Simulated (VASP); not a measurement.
Here is a VASP 6.6.1 calculation.

File INCAR:

```
ALGO = Normal ; EDIFF = 1E-6
ENCUT = 520 ; GGA = PE
ISIF = 2 ; ISMEAR = 0
LASPH = True ; LCHARG = True
LELF = True ; LREAL = False
LVHAR = True ; LWAVE = False
NBANDS = 32 ; NELM = 60
PREC = Accurate ; SIGMA = 0.1
```

Contents of KPOINTS:

```
k-points
0
Gamma
  12 12 12
```

The input POSCAR:

```
VN2
1.0
   -2.1915982621      2.1915982621      2.5421814796
    2.1915982621     -2.1915982621      2.5421814796
    2.1915982621      2.1915982621     -2.5421814796
V N
2 4
Direct
    0.2500000000      0.2500000000      0.0000000000
    0.7500000000      0.7500000000      0.0000000000
    0.1118840109      0.6118840109      0.7237680217
    0.6118840109      0.8881159891      0.5000000000
    0.8881159891      0.3881159891      0.2762319783
    0.3881159891      0.1118840109      0.5000000000
```

Potentials or basis: VASP PAW PBE potentials, release 64 (V_sv, N).

Run with:

```console
$ cat potpaw_PBE.64/V_sv/POTCAR potpaw_PBE.64/N/POTCAR > POTCAR
$ mpirun -np 1 vasp_std > vasp.out
```

Problem. What does it give for the largest force?

Solution. 0.052 eV/Å.

Problem. Estimate the band gap on the k mesh.

Solution. Zero (bands 23 and 24 overlap by 0.28 eV).

Forces on the atoms (eV/Å):
```
V    0.000  0.000  0.000
V    0.000  0.000  0.000
N    0.037  0.037  0.000
N   -0.037  0.037  0.000
N   -0.037 -0.037  0.000
N    0.037 -0.037  0.000
```

Caveat: the cell stands under tension; the run has no spin polarisation. With open d or f shells a metallic result of PBE can be an artefact of self-interaction; +U or a hybrid may open a gap.

The PBE single point behind this (6 atoms in its input) took 2.6 min on one MPI rank of Intel Xeon Platinum 8488C (Sapphire Rapids). The host was shared, so the time is rough.
